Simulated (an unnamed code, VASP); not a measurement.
## Hf5S3: VASP beside the unnamed code

```
Hf S
1.0
     8.16697    0.00000    0.00000
    -4.08349    7.07280    0.00000
     0.00000    0.00000    4.88579
Hf S
5 3
Direct
  0.33333 0.66667 0.00000
  0.66667 0.33333 0.00000
  0.50000 0.00000 0.50000
  0.00000 0.50000 0.50000
  0.50000 0.50000 0.50000
  0.50000 0.00000 0.00000
  0.00000 0.50000 0.00000
  0.50000 0.50000 0.00000
```

Alike in both runs: functional PBE; k mesh 3 × 3 × 3; occupations gaussian, width 0.2 eV; no spin polarisation.

The unnamed code relaxed the structure, and its values are those at the end. VASP's run is a single point on that final structure, the one shown.

|  | VASP | unnamed code |
| --- | --- | --- |
| version | VASP 6.6.1 | unnamed code |
| potentials or method | VASP PAW PBE potentials, release 64 (Hf_pv, S) | scalar-relativistic, plane waves, PAW |
| plane-wave cutoff (eV) | 500 | 420 |
| valence electrons in the cell | 68 | 148 |

```tsv
	VASP	unnamed code	unnamed code less VASP
gap on the k mesh at the Fermi level (eV)	none	none	-
pressure (GPa)	-0.2	0.0	+0.21
```

A gap of «none» marks a metal or a gap that the smearing closes. The functional is the same, so the differences come from potentials, cutoffs and numerics. VASP's potentials hold 68 valence electrons a cell and the unnamed code's 148, so a difference there can come from the potentials and not from the codes.

The k mesh is coarse, so the values compare programs but aren't converged. Neither program's run includes spin-orbit coupling.

How long it took:

- unnamed code: 278 s of wall time on 1 thread of an AMD EPYC 7571, started by `dft run input.yaml --threads 1 --pin off --max-ram 2560MiB --backend cpu --events-out ev --progress --plain --runs-dir out`.

Each run was timed once on a shared host, so it is rough. The unnamed code's time covers its whole relaxation, of 11 steps. The unnamed code was a development build. These times show the scale of the cost.
